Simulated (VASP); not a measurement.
Bi2O (antifluorite type), 3 atoms in the cell. It takes space group Fm-3m (No. 225, cubic). Conventional cell: a = 6.562 Å, b = 6.562 Å, c = 6.562 Å, α = 90.00°, β = 90.00°, γ = 90.00°. Within 3.7 Å of Bi (site symmetry -43m) lie 4 O at 2.84 Å and 6 Bi at 3.28 Å. Within 3.7 Å of O (site symmetry m-3m) lie 8 Bi at 2.84 Å. 

```yaml
Program: VASP 6.6.1
Task: single point
Functional: PBE
Potentials_or_basis: VASP PAW PBE potentials, release 64 (Bi_d, O)
Cutoff: 520 eV
k_mesh: 15 × 15 × 15
Occupations: fermi-dirac, width 0.0612256 eV
Spin: no spin polarisation
Dipole_correction: no
Further_INCAR_settings: ALGO = Normal; EDIFF = 1e-07; NBANDS = 25
```

Potentials or basis: VASP PAW PBE potentials, release 64 (Bi_d, O).

Launch:

```sh
$ cat potpaw_PBE.64/Bi_d/POTCAR potpaw_PBE.64/O/POTCAR > POTCAR
$ mpirun -np 1 vasp_std > vasp.out
```

Hardware: 1 thread of Oxide Virtual Turin-like Processor, with other jobs on the host.

Problem. Estimate the wall time of this run.

Solution. It took 2.7 min on 1 thread of Oxide Virtual Turin-like Processor, on a shared host, peak memory 0.29 GiB. Counts: scf iterations 17, k points 120.
